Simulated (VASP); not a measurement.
# Na2GaCl3 (I4/mmm) in VASP: further runs, part 2 of 2

VASP 6.6.1. The steps go on from the part before.

### Step 3. Relaxation of cell and atoms, PBE

This run uses another cell than the first one, of 26.54 Å³/atom.

INCAR reads:

```
SYSTEM = Na2GaCl3
PREC = Accurate
ENCUT = 500
EDIFF = 1E-7
ISMEAR = 0
SIGMA = 0.15
LREAL = .FALSE.
LASPH = .TRUE.
NELM = 120
ALGO = Normal
ISIF = 3
LWAVE = .FALSE.
LCHARG = .FALSE.
GGA = PE
IBRION = 2
NSW = 36
EDIFFG = -0.08
GGA_COMPAT = .FALSE.
NELMIN = 4
```

KPOINTS reads:

```
Automatic mesh
0
G
  3 3 3
  0 0 0
```

POSCAR reads:

```
Na2GaCl3
1.0
   -2.7737798700      2.7737798700      5.1748411900
    2.7737798700     -2.7737798700      5.1748411900
    2.7737798700      2.7737798700     -5.1748411900
Na Ga Cl
2 1 3
Direct
    0.7500000000      0.2500000000      0.5000000000
    0.2500000000      0.7500000000      0.5000000000
    0.5000000000      0.5000000000      0.0000000000
    0.7142345800      0.7142345800      0.0000000000
    0.2857654200      0.2857654200      0.0000000000
    0.0000000000      0.0000000000      0.0000000000
```

Potentials or basis: VASP PAW PBE potentials, release 64 (Na_pv, Ga_d, Cl).

Command:

```console
cat potpaw_PBE.64/Na_pv/POTCAR potpaw_PBE.64/Ga_d/POTCAR potpaw_PBE.64/Cl/POTCAR > POTCAR
mpirun -np 1 vasp_std > vasp.out
```

OUTCAR:

```text
SYSTEM = Na2GaCl3
   PREC = Accurate
   ENCUT = 500
   EDIFF = 1E-7
   ISMEAR = 0
   LREAL = .FALSE.
   LASPH = .TRUE.
   NELM = 120
   ISIF = 3
   GGA = PE
   IBRION = 2
   NSW = 36
   EDIFFG = -0.08
   NELMIN = 4

 ion  position               nearest neighbor table
   1  0.750  0.250  0.500-
   2  0.250  0.750  0.500-
   3  0.500  0.500  0.000-   4 2.22   5 2.22
   4  0.714  0.714  0.000-   3 2.22
   5  0.286  0.286  0.000-   3 2.22
   6  0.000  0.000  0.000-

  LATTYP: Found a body centered tetragonal cell.
 ALAT       =     5.5475597400
 C/A-ratio  =     1.8656279274

  Lattice vectors:

 A1 = (  -2.7737798700,   2.7737798700,   5.1748411900)
 A2 = (   2.7737798700,  -2.7737798700,   5.1748411900)
 A3 = (   2.7737798700,   2.7737798700,  -5.1748411900)

Analysis of symmetry for initial positions (statically):
=====================================================================
 Subroutine PRICEL returns:
 Original cell was already a primitive cell.

 Routine SETGRP: Setting up the symmetry group for a
 body centered tetragonal supercell.

 Subroutine GETGRP returns: Found 16 space group operations
 (whereof 16 operations were pure point group operations)
 out of a pool of 16 trial point group operations.

The static configuration has the point symmetry D_4h.

Analysis of symmetry for dynamics (positions and initial velocities):
=====================================================================
 Subroutine PRICEL returns:
 Original cell was already a primitive cell.

 Routine SETGRP: Setting up the symmetry group for a
 body centered tetragonal supercell.

 Subroutine GETGRP returns: Found 16 space group operations
 (whereof 16 operations were pure point group operations)
 out of a pool of 16 trial point group operations.

The dynamic configuration has the point symmetry D_4h.

 Subroutine INISYM returns: Found 16 space group operations
 (whereof 16 operations are pure point group operations),
 and found     1 'primitive' translations

----------------------------------------------------------------------------------------

                                     Primitive cell

  volume of cell :     159.2579

  direct lattice vectors                    reciprocal lattice vectors
    -2.773779870  2.773779870  5.174841190     0.000000000  0.180259438  0.096621323
     2.773779870 -2.773779870  5.174841190     0.180259438  0.000000000  0.096621323
     2.773779870  2.773779870 -5.174841190     0.180259438  0.180259438  0.000000000

  length of vectors
     6.493588444  6.493588444  6.493588444     0.204521747  0.204521747  0.254925342

  position of ions in fractional coordinates (direct lattice)
     0.750000000  0.250000000  0.500000000
     0.250000000  0.750000000  0.500000000
     0.500000000  0.500000000  0.000000000
     0.714234580  0.714234580  0.000000000
     0.285765420  0.285765420  0.000000000
     0.000000000  0.000000000  0.000000000

  ion indices of the primitive-cell ions
   primitive index   ion index
                 1           1
                 2           2
[... 39 lines left out ...]
   k-points           NKPTS =      6   k-points in BZ     NKDIM =      6   number of bands    NBANDS=     28
   number of dos      NEDOS =    301   number of ions     NIONS =      6
   total plane-waves  NPLWV = 110592
   dimension x,y,z NGX =    48 NGY =   48 NGZ =   48
   dimension x,y,z NGXF=    96 NGYF=   96 NGZF=   96
   ions per type =               2   1   3
   NGX,Y,Z   is equivalent  to a cutoff of  12.29, 12.29, 12.29 a.u.
   NGXF,Y,Z  is equivalent  to a cutoff of  24.58, 24.58, 24.58 a.u.
 SYSTEM =  Na2GaCl3
   PREC   = accura    normal or accurate (medium, high low for compatibility)
   ISTART =      0    job   : 0-new  1-cont  2-samecut
   ICHARG =      2    charge: 1-file 2-atom 10-const
   ISPIN  =      1    spin polarized calculation?
   LNONCOLLINEAR =      F non collinear calculations
   LSORBIT =      F    spin-orbit coupling
   LASPH  =      T    aspherical Exc in radial PAW
   ENCUT  =  500.0 eV  36.75 Ry    6.06 a.u.  11.84 11.84 11.84*2*pi/ulx,y,z
   NELM   =    120;   NELMIN=  4; NELMDL= -5     # of ELM steps
   EDIFF  = 0.1E-06   stopping-criterion for ELM
   LREAL  =      F    real-space projection
   EDIFFG = -.8E-01   stopping-criterion for IOM
   NSW    =     36    number of steps for IOM
   IBRION =      2    ionic relax: 0-MD 1-quasi-New 2-CG
   NFREE  =      1    steps in history (QN), initial steepest desc. (CG)
   ISIF   =      3    stress and relaxation
   ISYM   =      2    0-nonsym 1-usesym 2-fastsym
   POTIM  = 0.5000    time-step for ionic-motion
   TEBEG  =    0.0;   TEEND  =   0.0 temperature during run
   PSTRESS=    0.0 pullay stress
   NELECT =      48.0000    total number of electrons
   NUPDOWN=      -1.0000    fix difference up-down
   EMIN   =  10.00;   EMAX   =-10.00  energy-range for DOS
   EFERMI =   0.00;   METHOD = LEGACY
   ISMEAR =     0;   SIGMA  =   0.15  broadening in eV -4-tet -1-fermi 0-gaus
   EFERMI_NEDOS =   21; number of points for ismear=-14 and -15
   IALGO  =     38    algorithm
   IMIX   =      4    mixing-type and parameters
     AMIX     =   0.40;   BMIX     =  1.00
     AMIX_MAG =   1.60;   BMIX_MAG =  1.00
  volume/ion in A,a.u.               =      26.54       179.12
  Fermi-wavevector in a.u.,A,eV,Ry     =   1.097627  2.074215 16.392105  1.204786
  Thomas-Fermi vector in A             =   2.233991
   LORBIT       =      0    0 simple, 1 ext, 2 COOP (PROOUT), +10 PAW based schemes
   GGA     = PE    functional components
   LHFCALC =     F    Hartree Fock is set to
   AEXX    =    0.0000 exact exchange contribution
   IVDW    =     0    specifies the selected vdW correction
   LEPSILON=     F    determine dielectric tensor
   LRPA    =     F    only Hartree local field effects (RPA)
 conjugate gradient relaxation of ions
 non-spin polarized calculation
 Gauss-broadening in eV      SIGMA  =   0.15
  energy-cutoff  :      500.00
  volume of cell :      159.26
 maximum number of plane-waves:      4058
   NGX = 23   NGY = 23   NGZ = 23

--------------------------------------- Ionic step        1  -------------------------------------------

 number of electron      48.0000028 magnetization

 Free energy of the ion-electron system (eV)
  ---------------------------------------------------
  ext. energy  EPLUGINS =         0.00000000
  ---------------------------------------------------
  free energy    TOTEN  =       -15.87836315 eV

  energy without entropy =      -15.87836310  energy(sigma->0) =      -15.87836312

------------------------ aborting loop because EDIFF is reached ----------------------------------------

  FORCE on cell =-STRESS in cart. coord.  units (eV):
  Direction    XX          YY          ZZ          XY          YZ          ZX
  --------------------------------------------------------------------------------------
  -------------------------------------------------------------------------------------
  Total       -1.1095361     -1.1095361     23.6926047      0.0000000      0.0000000      0.0000000
  in kB      -11.1622317    -11.1622317    238.3539691      0.0000000      0.0000000      0.0000000
  external PRESSURE =      72.0098352 kB  Pullay stress =       0.0000000 kB
[... 101 lines left out ...]
  FREE ENERGIE OF THE ION-ELECTRON SYSTEM (eV)
  ---------------------------------------------------
  free  energy   TOTEN  =       -18.1261192826 eV

  energy  without entropy=      -18.1261192826  energy(sigma->0) =      -18.12611928

 E-fermi :   0.0290     XC(G=0):  -7.2667

 val. band max:       -0.6719580807   @ k =   0.3333   0.0000  -0.0000
 cond. band min:       2.5170461066   @ k =  -0.3333   0.3333   0.3333
 fundamental gap:      3.1890041873
 Fermi energy:         0.0290457100

 k-point     1 :       0.0000    0.0000    0.0000
  band No.  band energies     occupation
      1     -22.9835      2.00000
      2     -22.9779      2.00000
      3     -22.9514      2.00000
      4     -22.9514      2.00000
      5     -22.9258      2.00000
      6     -22.9258      2.00000
[... 175 lines left out ...]
     27       3.7526      0.00000
     28       5.3037      0.00000

[... ionic steps 4 to 9 ...]

--------------------------------------- Ionic step       10  -------------------------------------------

 number of electron      48.0000029 magnetization

------------------------ aborting loop because EDIFF is reached ----------------------------------------
[... 75 lines left out ...]
--------------------------------------- Ionic step       12  -------------------------------------------

 number of electron      48.0000012 magnetization

 Free energy of the ion-electron system (eV)
  ---------------------------------------------------
  ext. energy  EPLUGINS =         0.00000000
  ---------------------------------------------------
  free energy    TOTEN  =       -18.54794458 eV

  energy without entropy =      -18.54794458  energy(sigma->0) =      -18.54794458

 E-fermi :  -0.0868     XC(G=0):  -7.0752

 val. band max:       -0.7773278962   @ k =   0.3333   0.0000  -0.0000
 cond. band min:       2.6493365574   @ k =  -0.3333   0.3333   0.3333
 fundamental gap:      3.4266644536
 Fermi energy:        -0.0868035305

 k-point     1 :       0.0000    0.0000    0.0000
  band No.  band energies     occupation
      1     -23.4542      2.00000
      2     -23.4443      2.00000
      3     -23.4401      2.00000
      4     -23.4401      2.00000
      5     -23.4105      2.00000
      6     -23.4105      2.00000
[... 208 lines left out ...]
  FREE ENERGIE OF THE ION-ELECTRON SYSTEM (eV)
  ---------------------------------------------------
  free  energy   TOTEN  =       -18.5479445787 eV

  energy  without entropy=      -18.5479445787  energy(sigma->0) =      -18.54794458

 reached required accuracy - stopping structural energy minimisation
```

Run time: 6.9 min. Hardware: 1 thread of Intel Xeon 8481C, shared host; peak memory 0.34 GiB.

Results:

* Free energy: -18.5479 eV
* Relaxed volume: 31.27 Å³/atom
* Relaxed cell: a = 8.115 Å, b = 8.115 Å, c = 8.115 Å, α = 143.54°, β = 143.54°, γ = 52.52°
* Space group after relaxing (to 0.1 Å): I4/mmm (No. 139)
* Energy gained by relaxing: 444.9 meV/atom
* Ionic steps: 12
* Pressure after relaxing: 0.0 GPa
* Largest force after relaxing: 0.006 eV/Å
* Band gap on the k mesh: 3.43 eV (least direct gap 3.44 eV)

Forces on the atoms (eV/Å):
```
Na   0.000  0.000  0.000
Na   0.000  0.000  0.000
Ga   0.000  0.000  0.000
Cl   0.000  0.000  0.006
Cl   0.000  0.000 -0.006
Cl   0.000  0.000  0.000
```

Step by step:
| step | energy change (eV) | largest force (eV/Å) | pressure (GPa) | volume (Å³) |
| --- | --- | --- | --- | --- |
| 1 | 0.0000 | 2.8023 | 7.20 | 159.26 |
| 2 | -2.2210 | 0.3413 | -0.49 | 186.23 |
| 3 | -2.2478 | 0.4155 | -0.73 | 188.66 |
| 4 | -2.2659 | 0.5145 | -1.08 | 193.51 |
| 5 | -2.3657 | 0.4829 | -0.57 | 187.69 |
| 6 | -2.4343 | 0.4766 | 0.41 | 179.38 |
| 7 | -2.4357 | 0.4823 | 0.66 | 177.66 |
| 8 | -2.4824 | 0.4304 | 0.50 | 179.76 |
| 9 | -2.5876 | 0.2658 | 0.02 | 186.08 |
| 10 | -2.6137 | 0.2068 | -0.94 | 198.79 |
| 11 | -2.6381 | 0.0181 | -0.50 | 193.03 |
| 12 | -2.6696 | 0.0062 | 0.00 | 187.63 |

Final structure:
```
Na Ga Cl
1.0
    -2.53882    2.53882    7.27733
     2.53882   -2.53882    7.27733
     2.53882    2.53882   -7.27733
Na Ga Cl
2 1 3
Direct
  0.75000 0.25000 0.50000
  0.25000 0.75000 0.50000
  0.50000 0.50000 0.00000
  0.69618 0.69618 0.00000
  0.30382 0.30382 0.00000
  0.00000 0.00000 0.00000
```

Levels at points of the mesh, in eV from the valence-band top:
| k point | band 20 | band 21 | band 22 | band 23 | band 24 | band 25 | band 26 | band 27 | band 28 |
| --- | --- | --- | --- | --- | --- | --- | --- | --- | --- |
| (0.00, 0.00, 0.00) | -2.23 | -1.25 | -0.46 | -0.46 | -0.29 | 4.34 | 4.79 | 4.79 | 5.24 |

Caveat: the k points lie up to 0.44 Å⁻¹ apart in the final cell; the volume moved by over 15 % at a fixed basis, so the end points are rough. A k mesh can miss the band edges.
